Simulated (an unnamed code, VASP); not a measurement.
TiTe2 in VASP and in the unnamed code

Contents of INCAR:

```
ALGO = Normal
DIPOL = 0.5 0.5 0.500
EDIFF = 1E-6
ENCUT = 400
GGA = PE
GGA_COMPAT = False
IDIPOL = 3
ISIF = 2
ISMEAR = 0
LASPH = True
LCHARG = False
LDIPOL = True
LREAL = False
LWAVE = False
NBANDS = 19
NELM = 120
NELMDL = -8
PREC = Accurate
SIGMA = 0.05
```

Contents of KPOINTS:

```
k-points
0
Gamma
  12 12 1
```

Contents of POSCAR:

```
TiTe2
1.0
    3.7544240630      0.0000000000      0.0000000000
   -1.8772120310      3.2514266150      0.0000000000
    0.0000000000      0.0000000000     12.4839477880
Te Ti
2 1
Direct
    0.3333333333      0.6666666667      0.3604628982
    0.6666666667      0.3333333333      0.6395371018
    0.0000000000      0.0000000000      0.5000000000
```

Input for the unnamed code:

```yaml
crystal:
  lattice:
    - [3.754424063, 0.0, 0.0]
    - [-1.877212031, 3.251426615, 0.0]
    - [0.0, 0.0, 12.483947788]
  atoms:
    - { symbol: Te, position: [0.3333333333, 0.6666666667, 0.3604628982] }
    - { symbol: Ti, position: [0.0, 0.0, 0.5] }
    - { symbol: Te, position: [0.6666666667, 0.3333333333, 0.6395371018] }
basis:
  ecutwfc: 420
kpoints:
  mp_grid: { grid: [12, 12, 1] }
  band_path:
    path:
      - [0.0, 0.0, 0.0]
      - [0.015524419, 0.0, 0.0]
      - [0.484475581, 0.0, 0.0]
      - [0.055555556, 0.0, 0.0]
      - [0.111111111, 0.0, 0.0]
      - [0.166666667, 0.0, 0.0]
      - [0.222222222, 0.0, 0.0]
      - [0.277777778, 0.0, 0.0]
      - [0.333333333, 0.0, 0.0]
      - [0.388888889, 0.0, 0.0]
      - [0.444444444, 0.0, 0.0]
      - [0.5, 0.0, 0.0]
      - [0.491036973, 0.017926054, 0.0]
      - [0.342296361, 0.315407279, 0.0]
      - [0.481481481, 0.037037037, 0.0]
      - [0.462962963, 0.074074074, 0.0]
      - [0.444444444, 0.111111111, 0.0]
      - [0.425925926, 0.148148148, 0.0]
      - [0.407407407, 0.185185185, 0.0]
      - [0.388888889, 0.222222222, 0.0]
      - [0.37037037, 0.259259259, 0.0]
      - [0.351851852, 0.296296296, 0.0]
      - [0.333333333, 0.333333333, 0.0]
      - [0.324370306, 0.324370306, 0.0]
      - [0.008963027, 0.008963027, 0.0]
      - [0.296296296, 0.296296296, 0.0]
      - [0.259259259, 0.259259259, 0.0]
      - [0.222222222, 0.222222222, 0.0]
      - [0.185185185, 0.185185185, 0.0]
      - [0.148148148, 0.148148148, 0.0]
      - [0.111111111, 0.111111111, 0.0]
      - [0.074074074, 0.074074074, 0.0]
      - [0.037037037, 0.037037037, 0.0]
    npoints: 1
scf:
  occupations: { method: gaussian, width: 0.05 }
  n_extra_bands: 6
hamiltonian:
  xc: pbe
  pseudopotentials: { kind: paw, paw: { folder: soft_1 } }
output:
  eigenvalues: true
  forces: true
  stress: true
efield:
  axis: 3
  dipole_correction: true
```

Alike in both runs: task single point; functional PBE; k mesh 12 × 12 × 1; occupations gaussian, width 0.05 eV; no spin polarisation.

```csv
,VASP,unnamed code
version,VASP 6.6.1,unnamed code
potentials or method,"VASP PAW PBE potentials, release 64 (Te, Ti_sv)","plane-wave PAW, scalar-relativistic"
plane-wave cutoff (eV),400,420
valence electrons in the cell,24,44
```

```csv
,VASP,unnamed code,unnamed code less VASP
rms of the force components (eV/Å),0.006,0.000,-0.0056
```

VASP's potentials hold 24 valence electrons a cell and the unnamed code's 44, so a difference there can come from the potentials and not from the codes. The unnamed code's warnings: vacuum density over bound.

Spin-orbit coupling is off throughout.

Run times:

|  | VASP | unnamed code |
| --- | --- | --- |
| wall time | not given | 11 s |
| run on | 1 core | 2 threads |
| processor | Intel Xeon 8481C | Intel Xeon at 2.3 GHz |
| launch command | `mpirun -np 1 vasp_std > vasp.out` | `dft run input.yaml --threads 2 --pin off --max-ram 4096MiB --backend cpu --events-out ev --progress --plain --runs-dir out` |

Each run was timed once on a host shared with other jobs, which can slow it. A time includes anything else that the run computed. The unnamed code was a development build. These times show the scale of the cost.
